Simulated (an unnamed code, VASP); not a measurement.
**One calculation of PbSe, two programs**

```
CELL_PARAMETERS angstrom
0.00000 3.06969 3.06969
3.06969 0.00000 3.06969
3.06969 3.06969 0.00000
ATOMIC_POSITIONS crystal
Pb 0.00000 0.00000 0.00000
Se 0.50000 0.50000 0.50000
```

Alike in both runs: task single point; functional HSE06; k mesh 4 × 4 × 4; occupations methfessel-paxton of order 1, width 0.05 eV; no spin polarisation.

|  | VASP | unnamed code |
| --- | --- | --- |
| version | VASP 6.6.1 | unnamed code |
| potentials or method | VASP PAW PBE potentials, release 64 (Pb_d, Se) | plane waves |
| plane-wave cutoff (eV) | 520 | 420 |
| valence electrons in the cell | 20 | 30 |

```csv
,VASP,unnamed code,unnamed code less VASP
gap on the k mesh at the Fermi level (eV),0.74,0.73,-0.014
pressure (GPa),0.8,0.8,+0.08
```

VASP's potentials hold 20 valence electrons a cell and the unnamed code's 30, so a difference there can come from the potentials and not from the codes. The unnamed code's warnings: stress exchange threshold loose, stress scf threshold loose.

The k mesh is coarse, so the values compare programs but aren't converged. Spin-orbit coupling is off throughout.

How long it took:

- unnamed code: 13 s of wall time on 4 threads of an Arm Neoverse N1, started by `dft run input.yaml --threads 4 --pin off --max-ram 3686MiB --backend cpu --events-out ev --progress --plain --runs-dir out`.

Each run was timed once on a shared host, so it is rough. A time includes anything else that the run computed. The unnamed code was a development build.
